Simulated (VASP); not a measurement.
# Hf4Si4O15 (a cell with a defect) in VASP: a series of runs, part 2 of 2

VASP 6.6.1. Earlier steps stand in the parts before.

## 4. Single point, PBE

File INCAR:

```
  ALGO = Normal
  EDIFF = 1E-6
  ENCUT = 520
  GGA = PE
  GGA_COMPAT = F
  ISIF = 2
  ISMEAR = -1
  LASPH = T
  LCHARG = F
  LREAL = F
  LWAVE = F
  NBANDS = 90
  NELM = 120
  PREC = Accurate
  SIGMA = 0.01
```

File KPOINTS:

```
Automatic mesh
0
Gamma
  1 1 1
  0.25 0.25 0.25
```

File POSCAR:

```
Hf4Si4O15
1.0
    6.6465279200      0.0000000000      0.0000000000
    0.0000000000      6.6465279200      0.0000000000
    0.0000000000      0.0000000000      6.0147349600
Hf Si O
4 4 15
Direct
    0.0078239346      0.0020309852      0.0055738117
    0.4979122994      0.5026398806      0.4825486109
    0.0178851276      0.5008356303      0.2581244245
    0.5043896664      0.0014001295      0.7442485878
   -0.1023322264      0.5020019535      0.8099457470
    0.5067027538      0.0021578184      0.2455335123
    0.0080160650      0.0008312611      0.5047439364
    0.5140113818      0.5012897019     -0.0116013424
    0.0124213726      0.8167080715      0.3240074605
    0.4919696478      0.3192402147      0.8051136139
    0.6908754549      0.0035310165      0.0655984017
    0.3232623147      0.0015800731      0.0653159287
    0.8269200199      0.4991646827      0.5574496669
    0.0125671630      0.1848777309      0.3238134370
    0.4977079822      0.6855155135      0.8072182785
    0.3282343844      0.5015448728      0.1784537485
    0.8207268616     -0.0000526591      0.6812852149
    0.0061841311      0.6866704022      0.9398369234
    0.5044846031      0.1853874707      0.4263634253
    0.0034574443      0.3148568734      0.9382297038
    0.5057114091      0.8179566934      0.4253751856
    0.1893281748      0.0009104001      0.6868911145
    0.6927996174      0.5009912002      0.1807336495
```

Run with:

```bash
cat potpaw_PBE.64/Hf_pv/POTCAR potpaw_PBE.64/Si/POTCAR potpaw_PBE.64/O/POTCAR > POTCAR
mpirun -np 1 vasp_std > vasp.out
```

Wall time 4 min (1 thread of Intel Xeon 8481C, shared host); peak memory 0.37 GiB.

The run converged. Its results:

```yaml
Free_energy: -203.2741 eV
Pressure: 1.0 GPa
Largest_force: 0.905 eV/Å
Band_gap_on_the_k_mesh: 0.36 eV
```

Forces in eV/Å, atoms in the order of the input:
```
Hf   0.080 -0.085 -0.071
Hf   0.147 -0.108 -0.277
Hf   0.096  0.017  0.183
Hf  -0.106  0.088  0.011
Si   0.222 -0.032  0.461
Si  -0.033  0.024 -0.017
Si   0.011 -0.023 -0.014
Si  -0.160 -0.018  0.110
O   -0.007 -0.147 -0.092
O    0.071 -0.168 -0.044
O    0.120 -0.028 -0.128
O   -0.098 -0.001 -0.104
O   -0.126  0.052 -0.895
O    0.011  0.168 -0.096
O   -0.032  0.158 -0.127
O   -0.202  0.002  0.162
O   -0.131  0.030  0.118
O    0.036  0.400  0.026
O    0.008  0.123  0.126
O    0.119 -0.342  0.115
O   -0.011 -0.116  0.153
O    0.150  0.001  0.093
O   -0.167  0.003  0.306
```

Stress tensor (GPa, compression positive):
```
-0.89  0.00  1.65
 0.00  0.27  0.04
 1.65  0.04  3.50
```

Levels at points of the mesh, in eV from the valence-band top:
| k point | band 71 | band 72 | band 73 | band 74 | band 75 | band 76 |
| --- | --- | --- | --- | --- | --- | --- |
| (0.25, 0.25, 0.25) | -4.17 | -3.92 | -0.03 | 0.36 | 1.69 | 1.97 |

Caveat: spin-orbit coupling is left out, which moves the levels of the heavy elements.

## 5. Single point, r2SCAN

File POSCAR:

```
Hf4Si4O15
1.0
    6.6465279200      0.0000000000      0.0000000000
    0.0000000000      6.6465279200      0.0000000000
    0.0000000000      0.0000000000      6.0147349600
Hf Si O
4 4 15
Direct
   -0.0002128200      0.0020223800     -0.0028096400
    0.5049269800      0.5019445400      0.5088256100
   -0.0088503300      0.5018154300      0.2378228800
    0.4987309000      0.0008150600      0.7535464100
    0.0294384300      0.5021644800      0.7289810200
    0.4988578900      0.0015748000      0.2534745200
   -0.0017350600      0.0014002200      0.4987581400
    0.4899944000      0.5008513400      0.0074902100
    0.0007048300      0.8167465000      0.3177155600
    0.4902847500      0.3187940400      0.8224770500
    0.6828865300      0.0022791100      0.0714188100
    0.3158720900      0.0016779400      0.0706638400
    0.8205035600      0.5021890000      0.5659536100
   -0.0002093000      0.1867272900      0.3181253300
    0.4920240700      0.6840448500      0.8238801400
    0.3122210400      0.5009675900      0.2002176700
    0.8133561300      0.0007072300      0.6802159500
    0.0018958400      0.6836362400      0.9274579500
    0.4973816900      0.1856481700      0.4361890100
    0.0051807300      0.3183878500      0.9243920600
    0.4978109000      0.8163883000      0.4349765700
    0.1827488800      0.0003909100      0.6805527600
    0.6779551700      0.4995022400      0.1826264100
```

File INCAR.step1:

```
ALGO     = Normal         # electronic algorithm
EDIFF    = 1E-5           # SCF threshold, eV
ENCUT    = 580            # plane-wave cutoff, eV
GGA      = PE             # functional
GGA_COMPAT= False        
ISMEAR   = -1             # smearing method
LASPH    = True           # aspherical terms in the spheres
LCHARG   = False          # write CHGCAR
LREAL    = False          # projectors in reciprocal space
LWAVE    = True           # write WAVECAR
NBANDS   = 90             # bands
NELM     = 120            # most SCF steps
PREC     = Accurate       # precision mode
SIGMA    = 0.01           # smearing width, eV
```

File INCAR.step2:

```
ALGO     = Normal         # electronic algorithm
EDIFF    = 1E-6           # SCF threshold, eV
ENCUT    = 580            # plane-wave cutoff, eV
GGA_COMPAT= False        
ISIF     = 2              # what is computed and relaxed
ISMEAR   = -1             # smearing method
ISTART   = 1            
LASPH    = True           # aspherical terms in the spheres
LCHARG   = False          # write CHGCAR
LMIXTAU  = True         
LREAL    = False          # projectors in reciprocal space
LWAVE    = False          # write WAVECAR
METAGGA  = R2SCAN         # meta-GGA
NBANDS   = 90             # bands
NELM     = 120            # most SCF steps
PREC     = Accurate       # precision mode
SIGMA    = 0.01           # smearing width, eV
```

KPOINTS is that of step 4.

Run with:

```bash
cat potpaw_PBE.64/Hf_pv/POTCAR potpaw_PBE.64/Si/POTCAR potpaw_PBE.64/O/POTCAR > POTCAR
cp INCAR.step1 INCAR
mpirun -np 1 vasp_std > vasp.out
cp INCAR.step2 INCAR
mpirun -np 1 vasp_std > vasp.out
```

Run time: 11 min. Hardware: 1 thread of Intel Xeon 8481C, shared host; peak memory 0.44 GiB.

Results (log left out):

```yaml
Free_energy: -382.8680 eV
Pressure: -10.4 GPa
Largest_force: 0.465 eV/Å
Band_gap_on_the_k_mesh: 3.81 eV
```

Forces in eV/Å, atoms in the order of the input:
```
Hf   0.082 -0.029 -0.030
Hf   0.382 -0.096 -0.037
Hf  -0.084 -0.012 -0.171
Hf  -0.090  0.071 -0.004
Si  -0.357  0.007  0.298
Si  -0.041  0.022  0.005
Si   0.026  0.009  0.010
Si   0.066 -0.026  0.000
O   -0.052  0.073  0.021
O    0.031  0.052  0.050
O   -0.077 -0.015  0.013
O    0.080 -0.014  0.043
O    0.043 -0.006 -0.076
O   -0.013 -0.093  0.025
O   -0.011 -0.042  0.005
O    0.044  0.018 -0.122
O    0.089  0.020 -0.021
O    0.059 -0.008 -0.012
O    0.029 -0.092 -0.052
O   -0.037  0.020  0.136
O    0.028  0.104 -0.019
O   -0.079  0.006 -0.032
O   -0.119  0.032 -0.029
```

Stress tensor (GPa, compression positive):
```
 -9.55   0.00   1.37
  0.00 -10.04   0.06
  1.37   0.06 -11.74
```

Levels at points of the mesh, in eV from the valence-band top:
| k point | band 71 | band 72 | band 73 | band 74 | band 75 | band 76 |
| --- | --- | --- | --- | --- | --- | --- |
| (0.25, 0.25, 0.25) | -2.22 | -1.93 | -0.07 | 3.82 | 4.01 | 4.31 |

Caveat: the PAW data sets were made with another functional, which shifts forces and pressure a little; spin-orbit coupling is left out, which moves the levels of the heavy elements.

## 6. Overview

| level | potentials or basis | cell | cutoff (eV) | gap on the mesh (eV) | pressure (GPa) | largest force (eV/Å) |
| --- | --- | --- | --- | --- | --- | --- |
| LDA | VASP PAW LDA potentials, release 64 (Hf_pv, Si, O) | as given, atomic positions A | 520 | 3.28 | -14.6 | 0.56 |
| PBE | VASP PAW PBE potentials, release 64 (Hf_pv, Si, O) | as given, atomic positions B | 520 | 3.46 | -4.0 | 0.24 |
| PBE | VASP PAW PBE potentials, release 64 (Hf_pv, Si, O) | as given, atomic positions C | 520 | 0.36 | 1.0 | 0.90 |
| r2SCAN | VASP PAW PBE potentials, release 64 (Hf_pv, Si, O) | as given, atomic positions A | 580 | 3.81 | -10.4 | 0.46 |

Alike in all rows: task single point; no spin polarisation; k mesh 1 × 1 × 1, shifted; smearing fermi-dirac 0.01 eV.

Caveats: spin-orbit coupling is left out, which moves the levels of the heavy elements; the PAW data sets were made with another functional, which shifts forces and pressure a little (at least some runs).

Total energies depend on the potentials used, so only differences within one code and one set of settings carry meaning.
